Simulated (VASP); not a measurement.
# PtSe2 in VASP: notebook, part 2 of 2

VASP 6.6.1. The steps go on from the part before.

### 4 Single point, PBE+D3(BJ)

The input, INCAR:

```
SYSTEM = PtSe2
PREC = Accurate ; ENCUT = 400
EDIFF = 1E-6 ; ISMEAR = 0
SIGMA = 0.1 ; LREAL = .False.
LASPH = .True. ; NELM = 120
ALGO = Normal ; ISIF = 2
LWAVE = .False. ; LCHARG = .False.
LDIPOL = .True. ; IDIPOL = 3
DIPOL = 0.5 0.5 0.379 ; GGA = PE
IVDW = 12 ; NBANDS = 31
GGA_COMPAT = .False. ; NELMDL = -8
```

The input, KPOINTS:

```
Automatic mesh
0
Gamma
  9 9 1
  0 0 0
```

The input, POSCAR:

```
PtSe2
1.0
    3.5659183294      0.0000000000      0.0000000000
   -1.7829591647      3.0881758611      0.0000000000
    0.0000000000      0.0000000000     23.5292622539
Pt Se
2 4
Direct
    0.0000000000      0.0000000000      0.2553125338
    0.6666666667      1.3333333333      0.5028609296
    0.3333333333      0.6666666667      0.3193738523
    0.3333333333      0.6666666667      0.1912512152
    0.3333333333      0.6666666667      0.5669222481
    0.3333333333      0.6666666667      0.4387996111
```

Potentials or basis: VASP PAW PBE potentials, release 64 (Pt, Se).

The run is started by

```console
$ cat potpaw_PBE.64/Pt/POTCAR potpaw_PBE.64/Se/POTCAR > POTCAR
$ mpirun -np 1 vasp_std > vasp.out
```

OUTCAR:

```text
SYSTEM = PtSe2
   PREC = Accurate
   ENCUT = 400
   EDIFF = 1E-6
   ISMEAR = 0
   LREAL = .False.
   LASPH = .True.
   NELM = 120
   ISIF = 2
   GGA = PE
   IVDW = 12
   NELMDL = -8
 IVDW          = 12

 ion  position               nearest neighbor table
   1  0.000  0.000  0.255-   3 2.55   3 2.55   3 2.55   4 2.55   4 2.55   4 2.55
   2  0.667  0.333  0.503-   6 2.55   5 2.55   6 2.55   5 2.55   6 2.55   5 2.55
   3  0.333  0.667  0.319-   1 2.55   1 2.55   1 2.55
   4  0.333  0.667  0.191-   1 2.55   1 2.55   1 2.55
   5  0.333  0.667  0.567-   2 2.55   2 2.55   2 2.55
   6  0.333  0.667  0.439-   2 2.55   2 2.55   2 2.55

  LATTYP: Found a hexagonal cell.
 ALAT       =     3.5659183294
 C/A-ratio  =     6.5983738494

  Lattice vectors:

 A1 = (   3.5659183294,   0.0000000000,   0.0000000000)
 A2 = (  -1.7829591647,   3.0881758611,   0.0000000000)
 A3 = (   0.0000000000,   0.0000000000,  23.5292622539)

Analysis of symmetry for initial positions (statically):
=====================================================================
 Subroutine PRICEL returns:
 Original cell was already a primitive cell.

 Routine SETGRP: Setting up the symmetry group for a
 hexagonal supercell.

 Subroutine GETGRP returns: Found 12 space group operations
 (whereof  6 operations were pure point group operations)
 out of a pool of 24 trial point group operations.

The static configuration has the point symmetry C_3v.
 The point group associated with its full space group is D_3d.

Analysis of symmetry for dynamics (positions and initial velocities):
=====================================================================
 Subroutine PRICEL returns:
 Original cell was already a primitive cell.

 Routine SETGRP: Setting up the symmetry group for a
 hexagonal supercell.

 Subroutine GETGRP returns: Found 12 space group operations
 (whereof  6 operations were pure point group operations)
 out of a pool of 24 trial point group operations.

The dynamic configuration has the point symmetry C_3v.
 The point group associated with its full space group is D_3d.

 Subroutine INISYM returns: Found 12 space group operations
 (whereof  6 operations are pure point group operations),
 and found     1 'primitive' translations

----------------------------------------------------------------------------------------

                                     Primitive cell

  volume of cell :     259.1085

  direct lattice vectors                    reciprocal lattice vectors
     3.565918329  0.000000000  0.000000000     0.280432671  0.161907878  0.000000000
    -1.782959165  3.088175861  0.000000000     0.000000000  0.323815756  0.000000000
     0.000000000  0.000000000 23.529262254     0.000000000  0.000000000  0.042500270

  length of vectors
     3.565918329  3.565918329 23.529262254     0.323815756  0.323815756  0.042500270

  position of ions in fractional coordinates (direct lattice)
     0.000000000  0.000000000  0.255312534
     0.666666667  0.333333333  0.502860930
     0.333333333  0.666666667  0.319373852
     0.333333333  0.666666667  0.191251215
     0.333333333  0.666666667  0.566922248
     0.333333333  0.666666667  0.438799611

  ion indices of the primitive-cell ions
   primitive index   ion index
                 1           1
                 2           2
                 3           3
                 4           4
                 5           5
[... 43 lines left out ...]
   number of dos      NEDOS =    301   number of ions     NIONS =      6
   total plane-waves  NPLWV =  92160
   dimension x,y,z NGX =    24 NGY =   24 NGZ =  160
   dimension x,y,z NGXF=    48 NGYF=   48 NGZF=  320
   ions per type =               2   4
   NGX,Y,Z   is equivalent  to a cutoff of  11.19, 11.19, 11.30 a.u.
   NGXF,Y,Z  is equivalent  to a cutoff of  22.38, 22.38, 22.61 a.u.
 SYSTEM =  PtSe2
   PREC   = accura    normal or accurate (medium, high low for compatibility)
   ISTART =      0    job   : 0-new  1-cont  2-samecut
   ICHARG =      2    charge: 1-file 2-atom 10-const
   ISPIN  =      1    spin polarized calculation?
   LNONCOLLINEAR =      F non collinear calculations
   LSORBIT =      F    spin-orbit coupling
   LASPH  =      T    aspherical Exc in radial PAW
   ENCUT  =  400.0 eV  29.40 Ry    5.42 a.u.   5.82  5.82 38.37*2*pi/ulx,y,z
   NELM   =    120;   NELMIN=  2; NELMDL= -8     # of ELM steps
   EDIFF  = 0.1E-05   stopping-criterion for ELM
   LREAL  =      F    real-space projection
   EDIFFG = 0.1E-04   stopping-criterion for IOM
   NSW    =      0    number of steps for IOM
   IBRION =     -1    ionic relax: 0-MD 1-quasi-New 2-CG
   NFREE  =      0    steps in history (QN), initial steepest desc. (CG)
   ISIF   =      2    stress and relaxation
   ISYM   =      2    0-nonsym 1-usesym 2-fastsym
   POTIM  = 0.5000    time-step for ionic-motion
   TEBEG  =    0.0;   TEEND  =   0.0 temperature during run
   PSTRESS=    0.0 pullay stress
   NELECT =      44.0000    total number of electrons
   NUPDOWN=      -1.0000    fix difference up-down
   EMIN   =  10.00;   EMAX   =-10.00  energy-range for DOS
   EFERMI =   0.00;   METHOD = LEGACY
   ISMEAR =     0;   SIGMA  =   0.10  broadening in eV -4-tet -1-fermi 0-gaus
   EFERMI_NEDOS =   21; number of points for ismear=-14 and -15
   IALGO  =     38    algorithm
   IMIX   =      4    mixing-type and parameters
     AMIX     =   0.40;   BMIX     =  1.00
     AMIX_MAG =   1.60;   BMIX_MAG =  1.00
  volume/ion in A,a.u.               =      43.18       291.43
  Fermi-wavevector in a.u.,A,eV,Ry     =   0.906564  1.713158 11.182061  0.821858
  Thomas-Fermi vector in A             =   2.030267
   LORBIT       =      0    0 simple, 1 ext, 2 COOP (PROOUT), +10 PAW based schemes
   GGA     = PE    functional components
   LHFCALC =     F    Hartree Fock is set to
   AEXX    =    0.0000 exact exchange contribution
   IVDW    =    12    specifies the selected vdW correction
   LEPSILON=     F    determine dielectric tensor
   LRPA    =     F    only Hartree local field effects (RPA)
 non-spin polarized calculation
 Gauss-broadening in eV      SIGMA  =   0.10
  energy-cutoff  :      400.00
  volume of cell :      259.11
 maximum number of plane-waves:      4729
 NGX is ok and might be reduce to    24
   NGX = 11   NGY = 11   NGZ = 77

 dipolmoment           0.000000      0.000000      0.000026 electrons x Angstroem

 number of electron      44.0000000 magnetization

 dipolmoment           0.000000      0.000000     -0.000004 electrons x Angstroem

 Free energy of the ion-electron system (eV)
  ---------------------------------------------------
  ext. energy  EPLUGINS =         0.00000000
  ---------------------------------------------------
  free energy    TOTEN  =       -25.85409302 eV

  energy without entropy =      -25.84396333  energy(sigma->0) =      -25.84902817

 E-fermi :   0.4878     XC(G=0):  -5.6726

 val. band max:        0.3673754763   @ k =   0.2222   0.2222   0.0000
 cond. band min:       0.4977716746   @ k =   0.2222   0.0000   0.0000
 fundamental gap:      0.1303961983
 Fermi energy:         0.4877984898

 k-point     1 :       0.0000    0.0000    0.0000
  band No.  band energies     occupation
      1     -14.9667      2.00000
      2     -14.5953      2.00000
      3     -13.4799      2.00000
      4     -12.9957      2.00000
      5      -6.7282      2.00000
      6      -5.6501      2.00000
[... 397 lines left out ...]
     30       5.6999      0.00000
     31       8.5507      0.00000

------------------------ aborting loop because EDIFF is reached ----------------------------------------

 vacuum level on the upper side and lower side of the slab       (xc-potential included)        -0.221        -0.222

 Edisp (eV)   -2.26730

 E8    (eV) :    -1.0020

  FORCE on cell =-STRESS in cart. coord.  units (eV):
  Direction    XX          YY          ZZ          XY          YZ          ZX
  --------------------------------------------------------------------------------------
  -------------------------------------------------------------------------------------
  Total       1.45323     1.45323     0.80591     0.00000     0.00000    -0.00000
  in kB       8.98593     8.98593     4.98326     0.00000     0.00000    -0.00000
  external pressure =        7.65 kB  Pullay stress =        0.00 kB

 VOLUME and BASIS-vectors are now :
 -----------------------------------------------------------------------------
  energy-cutoff  :      400.00
  volume of cell :      259.11
      direct lattice vectors                 reciprocal lattice vectors
     3.565918329  0.000000000  0.000000000     0.280432671  0.161907878  0.000000000
    -1.782959165  3.088175861  0.000000000     0.000000000  0.323815756  0.000000000
     0.000000000  0.000000000 23.529262254     0.000000000  0.000000000  0.042500270

 POSITION                                       TOTAL-FORCE (eV/Angst)
 -----------------------------------------------------------------------------------
      0.00000      0.00000      6.00732        -0.000000     -0.000000      0.114181
      1.78296      1.02939     11.83195         0.000000      0.000000     -0.114181
     -0.00000      2.05878      7.51463        -0.000000     -0.000000     -0.224244
     -0.00000      2.05878      4.50000         0.000000     -0.000000     -0.103220
     -0.00000      2.05878     13.33926        -0.000000     -0.000000      0.103220
     -0.00000      2.05878     10.32463         0.000000      0.000000      0.224244
 -----------------------------------------------------------------------------------
    total drift:                                0.000000     -0.000000     -0.000094

  FREE ENERGIE OF THE ION-ELECTRON SYSTEM (eV)
  ---------------------------------------------------
  free  energy   TOTEN  =       -28.1213972241 eV

  energy  without entropy=      -28.1112675383  energy(sigma->0) =      -28.11633238

 vacuum level on the upper side and lower side of the slab         5.133         5.132
```

Run time: 1.9 min. Hardware: 1 thread of Intel Xeon 8481C, shared host; peak memory 0.3 GiB.

What came out:

```yaml
Free_energy: -28.1214 eV
Largest_force: 0.224 eV/Å
Band_gap_on_the_k_mesh: zero (bands 22 and 23 overlap by 1.01 eV)
Dispersion_energy_per_atom: -0.378 eV
```

Forces on the atoms (eV/Å):
```
Pt   0.000  0.000  0.114
Pt   0.000  0.000 -0.114
Se   0.000  0.000 -0.224
Se   0.000  0.000 -0.103
Se   0.000  0.000  0.103
Se   0.000  0.000  0.224
```

Levels at points of the mesh, in eV from the Fermi level:
```
           k point  band 19  band 20  band 21  band 22  band 23  band 24  band 25  band 26
(0.00, 0.00, 0.00)     0.21     0.21     0.71     0.71     0.79     0.79     1.00     1.00
```

Caveat: spin-orbit coupling is left out, which moves the levels of the heavy elements.

### 5 The runs side by side

| cell | gap on the mesh (eV) | largest force (eV/Å) |
| --- | --- | --- |
| as given, atomic positions A | none | 0.07 |
| as given, atomic positions B | none | 0.43 |
| as given, atomic positions C | none | 0.22 |

Alike in all rows: task single point; level PBE+D3(BJ); potentials or basis VASP PAW PBE potentials, release 64 (Pt, Se); no spin polarisation; k mesh 9 × 9 × 1; cutoff (eV) 400; smearing gaussian 0.1 eV.

Caveats: spin-orbit coupling is left out, which moves the levels of the heavy elements.

Absolute energies hang on the potentials; compare differences alone.

The gap in the log of VASP goes by the Fermi energy; the results here count the filled bands.